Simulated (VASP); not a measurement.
# SbP (P4/mmm) in VASP: further runs, part 2 of 2

VASP 6.6.1.

## (3) Relaxation of cell and atoms, r2SCAN

File POSCAR:

```
SbP
1.0
    3.4830561628      0.0000000000      0.0000000000
    0.0000000000      3.4830561628      0.0000000000
    0.0000000000      0.0000000000      3.3902637242
Sb P
1 1
Direct
    0.5000000000      0.5000000000      0.5000000000
    0.0000000000      0.0000000000      0.0000000000
```

File INCAR.step1:

```
SYSTEM = SbP
ALGO = Normal
EDIFF = 1E-4
ENCUT = 600
GGA = PE
ISMEAR = 0
LASPH = .True.
LCHARG = .False.
LREAL = .False.
LWAVE = .True.
NELM = 100
PREC = Accurate
SIGMA = 0.1
```

File INCAR.step2:

```
SYSTEM = SbP
ALGO = Normal
EDIFF = 1E-6
EDIFFG = -0.04
ENCUT = 600
IBRION = 2
ISIF = 3
ISMEAR = 0
ISTART = 1
LASPH = .True.
LCHARG = .False.
LMIXTAU = .True.
LREAL = .False.
LWAVE = .False.
METAGGA = R2SCAN
NELM = 100
NSW = 90
PREC = Accurate
SIGMA = 0.1
```

File KPOINTS:

```
k-points
0
Gamma
  6 6 6
  0 0 0
```

Potentials or basis: VASP PAW PBE potentials, release 64 (Sb, P).

Command:

```console
$ cat potpaw_PBE.64/Sb/POTCAR potpaw_PBE.64/P/POTCAR > POTCAR
$ cp INCAR.step1 INCAR
$ mpirun -np 1 vasp_std > vasp.out
$ cp INCAR.step2 INCAR
$ mpirun -np 1 vasp_std > vasp.out
```

OUTCAR:

```text
SYSTEM = SbP
   EDIFF = 1E-6
   EDIFFG = -0.04
   ENCUT = 600
   IBRION = 2
   ISIF = 3
   ISMEAR = 0
   ISTART = 1
   LASPH = .True.
   LREAL = .False.
   METAGGA = R2SCAN
   NELM = 100
   NSW = 90
   PREC = Accurate

 ion  position               nearest neighbor table
   1  0.500  0.500  0.500-   2 2.99   2 2.99   2 2.99   2 2.99   2 2.99   2 2.99   2 2.99   2 2.99

   2  0.000  0.000  0.000-   1 2.99   1 2.99   1 2.99   1 2.99   1 2.99   1 2.99   1 2.99   1 2.99

  LATTYP: Found a simple tetragonal cell.
 ALAT       =     3.4830561628
 C/A-ratio  =     0.9733589026

  Lattice vectors:

 A1 = (   3.4830561628,   0.0000000000,   0.0000000000)
 A2 = (   0.0000000000,   3.4830561628,   0.0000000000)
 A3 = (   0.0000000000,   0.0000000000,   3.3902637242)

Analysis of symmetry for initial positions (statically):
=====================================================================
 Subroutine PRICEL returns:
[... 438 lines left out ...]
 cond. band min:       8.7999209281   @ k =   0.5000   0.1667   0.1667
 fundamental gap:      0.0415064301
 Fermi energy:         8.7602902153

 k-point     1 :       0.0000    0.0000    0.0000
  band No.  band energies     occupation
      1      -5.9759      2.00000
      2       3.1795      2.00000
      3       5.7891      2.00000
      4       5.7891      2.00000
      5       7.8013      2.00000
      6      11.9687      0.00000
      7      12.9926      0.00000
      8      14.9767      0.00000
      9      14.9767      0.00000
[... 265 lines left out ...]
 k-point    24 :       0.5000    0.0000    0.3333
  band No.  band energies     occupation
      1      -1.8892      2.00000
      2      -1.2296      2.00000
      3       3.8764      2.00000
      4       4.3010      2.00000
      5       8.9469      0.00833
      6      11.0242      0.00000
      7      11.9274      0.00000
      8      11.9768      0.00000
      9      16.9288      0.00000

 [... further k-points ...]
[... 5 lines left out ...]
  --------------------------------------------------------------------------------------
  -------------------------------------------------------------------------------------
  Total       -0.0623539     -0.0623539     -0.0703373      0.0000000      0.0000000      0.0000000
  in kB       -2.4165416     -2.4165416     -2.7259379      0.0000000      0.0000000      0.0000000
  external PRESSURE =      -2.5196737 kB  Pullay stress =       0.0000000 kB
[... 17 lines left out ...]
  FREE ENERGIE OF THE ION-ELECTRON SYSTEM (eV)
  ---------------------------------------------------
  free  energy   TOTEN  =       -33.3723480003 eV

  energy  without entropy=      -33.3653254603  energy(sigma->0) =      -33.36883673

 reached required accuracy - stopping structural energy minimisation
```

Run time: 7.5 min. Hardware: 1 thread of Intel Xeon 8259CL, shared host; peak memory 0.18 GiB.

Results:

```
Free energy                           : -33.3723 eV
Relaxed volume                        : 20.67 Å³/atom
Relaxed cell                          : a = 3.568 Å, b = 3.568 Å, c = 3.247 Å, α = 90.00°, β = 90.00°, γ = 90.00°
Space group after relaxing (to 0.1 Å) : P4/mmm (No. 123)
Energy gained by relaxing             : 8.5 meV/atom
Ionic steps                           : 8
Pressure after relaxing               : -0.3 GPa
Band gap on the k mesh                : zero (bands 5 and 6 overlap by 4.73 eV)
```

Step by step:
```tsv
step	energy change (eV)	largest force (eV/Å)	pressure (GPa)	volume (Å³)
1	0.0000	0.0000	0.07	41.13
2	-0.0038	0.0000	-0.09	41.18
3	-0.0041	0.0000	-0.12	41.20
4	-0.0051	0.0000	-0.18	41.22
5	-0.0103	0.0000	-0.23	41.27
6	-0.0169	0.0000	-0.25	41.34
7	-0.0169	0.0000	-0.25	41.34
8	-0.0169	0.0000	-0.25	41.34
```

Final structure:
```yaml
crystal:
  lattice:
    - [3.56831, 0.00000, 0.00000]
    - [0.00000, 3.56831, 0.00000]
    - [0.00000, 0.00000, 3.24680]
  atoms:
    - { symbol: Sb, position: [0.50000, 0.50000, 0.50000] }
    - { symbol: P, position: [0.00000, 0.00000, 0.00000] }
```

Levels at points of the mesh, in eV from the Fermi level:
| k point | band 1 | band 2 | band 3 | band 4 | band 5 | band 6 | band 7 | band 8 | band 9 |
| --- | --- | --- | --- | --- | --- | --- | --- | --- | --- |
| (0.00, 0.00, 0.00) | -14.74 | -5.58 | -2.97 | -2.97 | -0.96 | 3.21 | 4.23 | 6.22 | 6.22 |
| (0.50, 0.00, 0.00) | -11.97 | -11.59 | -0.55 | 0.33 | 0.72 | 0.86 | 1.04 | 2.97 | 6.22 |
| (0.50, 0.50, 0.00) | -10.42 | -9.65 | -6.71 | -6.71 | 1.60 | 4.66 | 5.55 | 5.55 | 8.06 |
| (0.00, 0.00, 0.50) | -11.46 | -10.80 | -0.81 | -0.15 | -0.15 | 0.14 | 1.38 | 1.38 | 5.95 |
| (0.50, 0.00, 0.50) | -9.83 | -8.69 | -6.56 | -6.38 | 0.51 | 3.18 | 3.66 | 4.17 | 6.83 |
| (0.50, 0.50, 0.50) | -8.97 | -7.09 | -3.74 | -3.67 | -3.13 | -3.13 | -2.81 | -2.81 | 14.77 |

Caveat: the PAW data sets were made with another functional, which shifts forces and pressure a little; spin-orbit coupling is left out, which moves the levels of the heavy elements.

## (4) Single point, r2SCAN

This run uses another cell than the first one, of 20.46 Å³/atom.

File POSCAR:

```
SbP
1.0
    3.4518096772      0.0000000000      0.0000000000
    0.0000000000      3.4518096772      0.0000000000
    0.0000000000      0.0000000000      3.4345302655
Sb P
1 1
Direct
    0.5000000000      0.5000000000      0.5000000000
    0.0000000000      0.0000000000      0.0000000000
```

File INCAR.step1:

```
PREC = Accurate
ENCUT = 520
ISMEAR = 0
SIGMA = 0.1
LREAL = F
LASPH = T
NELM = 100
NBANDS = 12
GGA = PE
ALGO = Normal
EDIFF = 1E-4
LWAVE = T
LCHARG = F
```

File INCAR.step2:

```
PREC = Accurate
ENCUT = 520
EDIFF = 1E-7
ISMEAR = 0
SIGMA = 0.1
LREAL = F
LASPH = T
NELM = 100
ALGO = Normal
ISIF = 2
LWAVE = F
LCHARG = F
METAGGA = R2SCAN
LMIXTAU = T
NBANDS = 12
ISTART = 1
```

File KPOINTS:

```
regular mesh
0
Gamma
  16 16 18
```

Potentials or basis: VASP PAW PBE potentials, release 64 (Sb, P).

Command:

```console
$ cat potpaw_PBE.64/Sb/POTCAR potpaw_PBE.64/P/POTCAR > POTCAR
$ cp INCAR.step1 INCAR
$ mpirun -np 1 vasp_std > vasp.out
$ cp INCAR.step2 INCAR
$ mpirun -np 1 vasp_std > vasp.out
```

OUTCAR:

```text
PREC = Accurate
   ENCUT = 520
   EDIFF = 1E-7
   ISMEAR = 0
   LREAL = F
   LASPH = T
   NELM = 100
   ISIF = 2
   METAGGA = R2SCAN
   ISTART = 1

 ion  position               nearest neighbor table
   1  0.500  0.500  0.500-   2 2.98   2 2.98   2 2.98   2 2.98   2 2.98   2 2.98   2 2.98   2 2.98

   2  0.000  0.000  0.000-   1 2.98   1 2.98   1 2.98   1 2.98   1 2.98   1 2.98   1 2.98   1 2.98

  LATTYP: Found a simple tetragonal cell.
 ALAT       =     3.4518096772
 C/A-ratio  =     0.9949941007

[... 539 lines left out ...]
      5       9.0858      0.00361
      6      10.7233      0.00000
      7      10.7822      0.00000
      8      11.7610      0.00000
      9      15.5906      0.00000
     10      17.0753      0.00000
     11      20.2846      0.00000
     12      21.5658      0.00000

 [... further k-points ...]
[... 5 lines left out ...]
  --------------------------------------------------------------------------------------
  -------------------------------------------------------------------------------------
  Total       -0.0646217     -0.0646217     -0.0554921      0.0000000     -0.0000000     -0.0000000
  in kB       -2.5300424     -2.5300424     -2.1726064      0.0000000     -0.0000000     -0.0000000
  external PRESSURE =      -2.4108970 kB  Pullay stress =       0.0000000 kB

 VOLUME and BASIS-vectors are now :
 -----------------------------------------------------------------------------
  energy-cutoff  :      520.00
  volume of cell :       40.92
      direct lattice vectors                 reciprocal lattice vectors
     3.451809677  0.000000000  0.000000000     0.289703110  0.000000000  0.000000000
     0.000000000  3.451809677  0.000000000     0.000000000  0.289703110  0.000000000
     0.000000000  0.000000000  3.434530265     0.000000000  0.000000000  0.291160631

 POSITION                                       TOTAL-FORCE (eV/Angst)
 -----------------------------------------------------------------------------------
      1.72590      1.72590      1.71727         0.000000      0.000000      0.000000
      0.00000      0.00000      0.00000         0.000000      0.000000      0.000000
 -----------------------------------------------------------------------------------
    total drift:                               -0.000000      0.000000     -0.000000

  FREE ENERGIE OF THE ION-ELECTRON SYSTEM (eV)
  ---------------------------------------------------
  free  energy   TOTEN  =       -33.4392024124 eV

  energy  without entropy=      -33.4344046630  energy(sigma->0) =      -33.43680354
```

OUTCAR.step1:

```text
PREC = Accurate
   ENCUT = 520
   ISMEAR = 0
   LREAL = F
   LASPH = T
[... 583 lines left out ...]
 -----------------------------------------------------------------------------------
      1.72590      1.72590      1.71727         0.000000      0.000000      0.000000
      0.00000      0.00000      0.00000         0.000000      0.000000      0.000000
 -----------------------------------------------------------------------------------
    total drift:                               -0.000000      0.000000     -0.000000

  FREE ENERGIE OF THE ION-ELECTRON SYSTEM (eV)
  ---------------------------------------------------
  free  energy   TOTEN  =        -8.5800597168 eV

  energy  without entropy=       -8.5748546246  energy(sigma->0) =       -8.57745717
```

It took 18 min on 1 thread of Intel Xeon 8259CL, shared host; peak memory 0.35 GiB.

Results:

```yaml
Free_energy: -33.4392 eV
Pressure: -0.2 GPa
Band_gap_on_the_k_mesh: zero (bands 5 and 6 overlap by 4.29 eV)
```

Levels at points of the mesh, in eV from the Fermi level:
| k point | band 2 | band 3 | band 4 | band 5 | band 6 | band 7 | band 8 | band 9 |
| --- | --- | --- | --- | --- | --- | --- | --- | --- |
| (0.00, 0.00, 0.00) | -5.26 | -2.40 | -2.40 | -2.30 | 3.53 | 3.58 | 6.63 | 6.63 |
| (0.50, 0.00, 0.00) | -11.38 | 0.03 | 0.11 | 0.20 | 0.89 | 1.59 | 1.70 | 5.92 |
| (0.50, 0.50, 0.00) | -9.07 | -6.61 | -6.61 | 0.85 | 3.69 | 4.64 | 4.64 | 7.28 |
| (0.00, 0.00, 0.50) | -11.34 | 0.06 | 0.06 | 0.12 | 0.83 | 1.62 | 1.62 | 5.92 |
| (0.50, 0.00, 0.50) | -9.02 | -6.60 | -6.60 | 0.80 | 3.61 | 4.54 | 4.57 | 7.22 |
| (0.50, 0.50, 0.50) | -7.12 | -3.38 | -3.35 | -3.35 | -3.19 | -3.14 | -3.14 | 15.63 |

Caveat: the PAW data sets were made with another functional, which shifts forces and pressure a little; spin-orbit coupling is left out, which moves the levels of the heavy elements.

## (5) The runs side by side

```tsv
task	cell	k mesh	cutoff (eV)	gap on the mesh (eV)	pressure (GPa)
single point	a = 3.483, b = 3.483, c = 3.390 Å, 2 atoms	6 × 6 × 4	520	none	-0.2
relaxation of cell and atoms	relaxed from a = 3.483, b = 3.483, c = 3.390 Å, 2 atoms	6 × 6 × 6	600	none	-0.3
single point	a = 3.452, b = 3.452, c = 3.435 Å, 2 atoms	16 × 16 × 18	520	none	-0.2
```

Alike in all rows: level r2SCAN; potentials or basis VASP PAW PBE potentials, release 64 (Sb, P); no spin polarisation; smearing gaussian 0.1 eV.

Caveats: some runs use coarse meshes; the PAW data sets were made with another functional, which shifts forces and pressure a little; spin-orbit coupling is left out, which moves the levels of the heavy elements.

Total energies depend on the potentials used, so only differences within one code and one set of settings carry meaning.

The gap in the log of VASP goes by the Fermi energy; the results here count the filled bands.